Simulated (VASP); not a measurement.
# Ru (Pm-3m) in VASP: a series of runs

Ru is run at these levels: r2SCAN, PBE; tasks: single point.

Program: VASP 6.6.1. These are calculated values, not measurements. Logs are shortened: lines on timing, memory, paths and dates and some standing lists are left out, and cuts for length are marked.

## (1) The cell of the first run

It takes space group Pm-3m (No. 221, cubic). The conventional cell has a = 2.425 Å, b = 2.425 Å, c = 2.425 Å, α = 90.00°, β = 90.00°, γ = 90.00°. Within 3.2 Å of Ru (site symmetry m-3m) lie 6 Ru at 2.43 Å.

This isn't the form of Ru at room conditions, which is hcp.

## (2) Single point, r2SCAN

Input file POSCAR:

```
Ru
1.0
    2.4254235690      0.0000000000      0.0000000000
    0.0000000000      2.4254235690      0.0000000000
    0.0000000000      0.0000000000      2.4254235690
Ru
1
Direct
    0.0000000000      0.0000000000      0.0000000000
```

Input file INCAR.step1:

```
SYSTEM = Ru
PREC     = Accurate       ! precision mode
ENCUT    = 550            ! plane-wave cutoff, eV
ISMEAR   = -1             ! smearing method
SIGMA    = 0.001          ! smearing width, eV
LREAL    = .FALSE.        ! projectors in reciprocal space
LASPH    = .TRUE.         ! aspherical terms in the spheres
NELM     = 120            ! most SCF steps
NBANDS   = 13             ! bands
GGA      = PE             ! functional
ALGO     = Normal         ! electronic algorithm
EDIFF    = 1E-5           ! SCF threshold, eV
LWAVE    = .TRUE.         ! write WAVECAR
LCHARG   = .FALSE.        ! write CHGCAR
GGA_COMPAT= .FALSE.
```

Input file INCAR.step2:

```
SYSTEM = Ru
PREC     = Accurate       ! precision mode
ENCUT    = 550            ! plane-wave cutoff, eV
EDIFF    = 1E-6           ! SCF threshold, eV
ISMEAR   = -1             ! smearing method
SIGMA    = 0.001          ! smearing width, eV
LREAL    = .FALSE.        ! projectors in reciprocal space
LASPH    = .TRUE.         ! aspherical terms in the spheres
NELM     = 120            ! most SCF steps
ALGO     = Normal         ! electronic algorithm
ISIF     = 2              ! what is computed and relaxed
LWAVE    = .FALSE.        ! write WAVECAR
LCHARG   = .FALSE.        ! write CHGCAR
METAGGA  = R2SCAN         ! meta-GGA
LMIXTAU  = .TRUE.       
NBANDS   = 13             ! bands
ISTART   = 1            
GGA_COMPAT= .FALSE.
```

Input file KPOINTS:

```
regular mesh
0
G
  15 15 15
  0 0 0
```

Potentials or basis: VASP PAW PBE potentials, release 64 (Ru_pv).

Launch:

```sh
cat potpaw_PBE.64/Ru_pv/POTCAR > POTCAR
cp INCAR.step1 INCAR
mpirun -np 1 vasp_std > vasp.out
cp INCAR.step2 INCAR
mpirun -np 1 vasp_std > vasp.out
```

OUTCAR:

```text
SYSTEM = Ru
   PREC = Accurate
   ENCUT = 550
   EDIFF = 1E-6
   ISMEAR = -1
   LREAL = .FALSE.
   LASPH = .TRUE.
   NELM = 120
   ISIF = 2
   METAGGA = R2SCAN
   ISTART = 1

 ion  position               nearest neighbor table
   1  0.000  0.000  0.000-

  LATTYP: Found a simple cubic cell.
 ALAT       =     2.4254235690

  Lattice vectors:

 A1 = (   2.4254235690,   0.0000000000,   0.0000000000)
 A2 = (   0.0000000000,   2.4254235690,   0.0000000000)
 A3 = (   0.0000000000,   0.0000000000,   2.4254235690)

Analysis of symmetry for initial positions (statically):
=====================================================================
 Subroutine PRICEL returns:
 Original cell was already a primitive cell.

 Routine SETGRP: Setting up the symmetry group for a
 simple cubic supercell.

 Subroutine GETGRP returns: Found 48 space group operations
 (whereof 48 operations were pure point group operations)
 out of a pool of 48 trial point group operations.

The static configuration has the point symmetry O_h .

Analysis of symmetry for dynamics (positions and initial velocities):
=====================================================================
 Subroutine PRICEL returns:
 Original cell was already a primitive cell.

 Routine SETGRP: Setting up the symmetry group for a
 simple cubic supercell.

 Subroutine GETGRP returns: Found 48 space group operations
 (whereof 48 operations were pure point group operations)
 out of a pool of 48 trial point group operations.

The dynamic configuration has the point symmetry O_h .

 Subroutine INISYM returns: Found 48 space group operations
 (whereof 48 operations are pure point group operations),
 and found     1 'primitive' translations

----------------------------------------------------------------------------------------

                                     Primitive cell

  volume of cell :      14.2680

  direct lattice vectors                    reciprocal lattice vectors
     2.425423569  0.000000000  0.000000000     0.412299119  0.000000000  0.000000000
     0.000000000  2.425423569  0.000000000     0.000000000  0.412299119  0.000000000
     0.000000000  0.000000000  2.425423569     0.000000000  0.000000000  0.412299119

  length of vectors
     2.425423569  2.425423569  2.425423569     0.412299119  0.412299119  0.412299119

  position of ions in fractional coordinates (direct lattice)
     0.000000000  0.000000000  0.000000000

  ion indices of the primitive-cell ions
   primitive index   ion index
                 1           1

----------------------------------------------------------------------------------------

 KPOINTS: regular mesh

Automatic generation of k-mesh.
 Grid dimensions read from file:
 generate k-points for:   15   15   15

 Generating k-lattice:

  Cartesian coordinates                     Fractional coordinates (reciprocal lattice)
     0.027486608  0.000000000  0.000000000     0.066666667  0.000000000  0.000000000
     0.000000000  0.027486608  0.000000000     0.000000000  0.066666667  0.000000000
     0.000000000  0.000000000  0.027486608     0.000000000  0.000000000  0.066666667

  Length of vectors
     0.027486608  0.027486608  0.027486608

  Shift w.r.t. Gamma in fractional coordinates (k-lattice)
     0.000000000  0.000000000  0.000000000

 Subroutine IBZKPT returns following result:
 ===========================================

 Found    120 irreducible k-points:

 Following reciprocal coordinates:
            Coordinates               Weight
  0.000000  0.000000  0.000000      1.000000
  0.066667  0.000000  0.000000      6.000000
  0.133333  0.000000  0.000000      6.000000
  0.200000  0.000000  0.000000      6.000000
  0.266667  0.000000  0.000000      6.000000
  0.333333  0.000000  0.000000      6.000000
[... 16 lines left out ...]
  0.266667  0.200000  0.000000     24.000000
  0.333333  0.200000  0.000000     24.000000
 [... further k-points ...]
   k-points           NKPTS =    120   k-points in BZ     NKDIM =    120   number of bands    NBANDS=     13
   number of dos      NEDOS =    301   number of ions     NIONS =      1
   total plane-waves  NPLWV =   8000
   dimension x,y,z NGX =    20 NGY =   20 NGZ =   20
   dimension x,y,z NGXF=    40 NGYF=   40 NGZF=   40
   ions per type =               1
   NGX,Y,Z   is equivalent  to a cutoff of  13.71, 13.71, 13.71 a.u.
   NGXF,Y,Z  is equivalent  to a cutoff of  27.42, 27.42, 27.42 a.u.
 SYSTEM =  Ru
   PREC   = accura    normal or accurate (medium, high low for compatibility)
   ISTART =      1    job   : 0-new  1-cont  2-samecut
   ICHARG =      0    charge: 1-file 2-atom 10-const
   ISPIN  =      1    spin polarized calculation?
   LNONCOLLINEAR =      F non collinear calculations
   LSORBIT =      F    spin-orbit coupling
   LASPH  =      T    aspherical Exc in radial PAW
   ENCUT  =  550.0 eV  40.42 Ry    6.36 a.u.   4.64  4.64  4.64*2*pi/ulx,y,z
   NELM   =    120;   NELMIN=  2; NELMDL=  0     # of ELM steps
   EDIFF  = 0.1E-05   stopping-criterion for ELM
   LREAL  =      F    real-space projection
   EDIFFG = 0.1E-04   stopping-criterion for IOM
   NSW    =      0    number of steps for IOM
   IBRION =     -1    ionic relax: 0-MD 1-quasi-New 2-CG
   NFREE  =      0    steps in history (QN), initial steepest desc. (CG)
   ISIF   =      2    stress and relaxation
   ISYM   =      2    0-nonsym 1-usesym 2-fastsym
   POTIM  = 0.5000    time-step for ionic-motion
   TEBEG  =    0.0;   TEEND  =   0.0 temperature during run
   PSTRESS=    0.0 pullay stress
   NELECT =      14.0000    total number of electrons
   NUPDOWN=      -1.0000    fix difference up-down
   EMIN   =  10.00;   EMAX   =-10.00  energy-range for DOS
   EFERMI =   0.00;   METHOD = LEGACY
   ISMEAR =    -1;   SIGMA  =   0.00  broadening in eV -4-tet -1-fermi 0-gaus
   EFERMI_NEDOS =   21; number of points for ismear=-14 and -15
   IALGO  =     38    algorithm
   IMIX   =      4    mixing-type and parameters
     AMIX     =   0.40;   BMIX     =  1.00
     AMIX_MAG =   1.60;   BMIX_MAG =  1.00
  volume/ion in A,a.u.               =      14.27        96.29
  Fermi-wavevector in a.u.,A,eV,Ry     =   1.626784  3.074176 36.006818  2.646426
  Thomas-Fermi vector in A             =   2.719687
   LORBIT       =      0    0 simple, 1 ext, 2 COOP (PROOUT), +10 PAW based schemes
   METAGGA = R2SCAN    functional components
   LHFCALC =     F    Hartree Fock is set to
   AEXX    =    0.0000 exact exchange contribution
   IVDW    =     0    specifies the selected vdW correction
   LEPSILON=     F    determine dielectric tensor
   LRPA    =     F    only Hartree local field effects (RPA)
 non-spin polarized calculation
  energy-cutoff  :      550.00
  volume of cell :       14.27
 maximum number of plane-waves:       437
 NGX is ok and might be reduce to    20

 number of electron      14.0000004 magnetization

 Free energy of the ion-electron system (eV)
  ---------------------------------------------------
  ext. energy  EPLUGINS =         0.00000000
  ---------------------------------------------------
  free energy    TOTEN  =       -24.17260691 eV

  energy without entropy =      -24.17259739  energy(sigma->0) =      -24.17260215

 E-fermi :  12.2390     XC(G=0): -14.7252

 val. band max:       12.2277633046   @ k =   0.2667   0.2000   0.1333
 cond. band min:      12.2399601675   @ k =   0.2667   0.0667   0.0667
 fundamental gap:      0.0121968629
 Fermi energy:        12.2389990746

 k-point     1 :       0.0000    0.0000    0.0000
  band No.  band energies     occupation
      1     -31.6009      2.00000
      2     -31.6009      2.00000
      3     -31.6009      2.00000
      4       4.2307      2.00000
      5       5.7385      2.00000
      6       5.7385      2.00000
      7      14.1711      0.00000
      8      14.1711      0.00000
      9      14.1711      0.00000
     10      21.2177      0.00000
     11      30.5286      0.00000
     12      30.5286      0.00000
     13      30.5286      0.00000

 k-point     2 :       0.0667    0.0000    0.0000
  band No.  band energies     occupation
      1     -31.6723      2.00000
      2     -31.5949      2.00000
      3     -31.5949      2.00000
      4       4.3861      2.00000
      5       5.7746      2.00000
      6       5.9123      2.00000
      7      13.9943      0.00000
      8      13.9943      0.00000
      9      14.1844      0.00000
     10      21.2176      0.00000
     11      29.6381      0.00000
     12      30.8225      0.00000
     13      30.8225      0.00000

 k-point     3 :       0.1333    0.0000    0.0000
  band No.  band energies     occupation
      1     -31.8713      2.00000
      2     -31.5779      2.00000
      3     -31.5779      2.00000
      4       4.7820      2.00000
      5       5.8781      2.00000
      6       6.4699      2.00000
      7      13.5214      0.00000
      8      13.5214      0.00000
      9      14.2222      0.00000
     10      21.2176      0.00000
     11      27.7493      0.00000
     12      31.6361      0.00000
     13      31.6361      0.00000
[... 305 lines left out ...]
 k-point    23 :       0.2667    0.2000    0.0000
  band No.  band energies     occupation
      1     -32.4161      2.00000
      2     -32.0642      2.00000
      3     -31.4769      2.00000
      4       6.4143      2.00000
      5       7.5750      2.00000
      6       8.8919      2.00000
      7      11.7333      2.00000
      8      12.3779      0.00000
      9      13.1697      0.00000
     10      21.2173      0.00000
     11      25.1596      0.00000
     12      28.5593      0.00000
     13      33.4904      0.00000

 k-point    24 :       0.3333    0.2000    0.0000
  band No.  band energies     occupation
      1     -32.7084      2.00000
      2     -32.0314      2.00000
      3     -31.4496      2.00000
      4       6.7320      2.00000
      5       7.6649      2.00000
      6       9.2618      2.00000
      7      11.8297      2.00000
      8      12.6004      0.00000
      9      13.2471      0.00000
     10      21.2170      0.00000
     11      23.3916      0.00000
     12      29.4592      0.00000
     13      32.7528      0.00000

 [... further k-points ...]

------------------------ aborting loop because EDIFF is reached ----------------------------------------

  FORCE on cell =-STRESS in cart. coord.  units (eV):
  Direction    XX          YY          ZZ          XY          YZ          ZX
  --------------------------------------------------------------------------------------
  -------------------------------------------------------------------------------------
  Total        2.2201445      2.2201445      2.2201445     -0.0000000     -0.0000000     -0.0000000
  in kB      249.3038866    249.3038866    249.3038866     -0.0000000     -0.0000000     -0.0000000
  external PRESSURE =     249.3038866 kB  Pullay stress =       0.0000000 kB

 VOLUME and BASIS-vectors are now :
 -----------------------------------------------------------------------------
  energy-cutoff  :      550.00
  volume of cell :       14.27
      direct lattice vectors                 reciprocal lattice vectors
     2.425423569  0.000000000  0.000000000     0.412299119  0.000000000  0.000000000
     0.000000000  2.425423569  0.000000000     0.000000000  0.412299119  0.000000000
     0.000000000  0.000000000  2.425423569     0.000000000  0.000000000  0.412299119

 POSITION                                       TOTAL-FORCE (eV/Angst)
 -----------------------------------------------------------------------------------
      0.00000      0.00000      0.00000         0.000000      0.000000      0.000000
 -----------------------------------------------------------------------------------
    total drift:                               -0.000000      0.000000      0.000000

  FREE ENERGIE OF THE ION-ELECTRON SYSTEM (eV)
  ---------------------------------------------------
  free  energy   TOTEN  =       -24.1726069061 eV

  energy  without entropy=      -24.1725973865  energy(sigma->0) =      -24.17260215
```

Wall time 56 s (1 thread of Intel Xeon 8481C, shared host); peak memory 0.15 GiB.

Results:

```
Free energy            : -24.1726 eV
Pressure               : 24.9 GPa
Band gap on the k mesh : zero (bands 7 and 8 overlap by 5.51 eV)
```

Levels at points of the mesh, in eV from the Fermi level:
```csv
k point,band 4,band 5,band 6,band 7,band 8,band 9,band 10,band 11
"(0.00, 0.00, 0.00)",-8.01,-6.50,-6.50,1.93,1.93,1.93,8.98,18.29
```

Caveat: the cell stands under pressure; the PAW data sets were made with another functional, which shifts forces and pressure a little.

## (3) Single point, PBE

Input file INCAR:

```
SYSTEM = Ru
PREC     = Accurate       ! precision mode
ENCUT    = 500            ! plane-wave cutoff, eV
EDIFF    = 1E-6           ! SCF threshold, eV
ISMEAR   = -1             ! smearing method
SIGMA    = 0.1            ! smearing width, eV
LREAL    = .False.        ! projectors in reciprocal space
LASPH    = .True.         ! aspherical terms in the spheres
NELM     = 120            ! most SCF steps
ALGO     = Normal         ! electronic algorithm
ISIF     = 2              ! what is computed and relaxed
LWAVE    = .False.        ! write WAVECAR
LCHARG   = .False.        ! write CHGCAR
GGA      = PE             ! functional
NBANDS   = 13             ! bands
GGA_COMPAT= .False.
```

Input file KPOINTS:

```
regular mesh
0
Gamma
  19 19 19
  0 0 0
```

POSCAR is that of step 2.

Potentials or basis: VASP PAW PBE potentials, release 64 (Ru_pv).

Launch:

```sh
cat potpaw_PBE.64/Ru_pv/POTCAR > POTCAR
mpirun -np 1 vasp_std > vasp.out
```

It took 26 s on 1 thread of Intel Xeon 8481C, shared host; peak memory 0.14 GiB.

Results (log left out):

```yaml
Free_energy: -7.9895 eV
Pressure: 30.1 GPa
Band_gap_on_the_k_mesh: zero (bands 7 and 8 overlap by 5.45 eV)
```

Levels at points of the mesh, in eV from the Fermi level:
| k point | band 5 | band 6 | band 7 | band 8 | band 9 | band 10 |
| --- | --- | --- | --- | --- | --- | --- |
| (0.00, 0.00, 0.00) | -6.13 | -6.13 | 1.91 | 1.91 | 1.91 | 10.83 |

Caveat: the cell stands under pressure.

The gap in the log of VASP goes by the Fermi energy; the results here count the filled bands.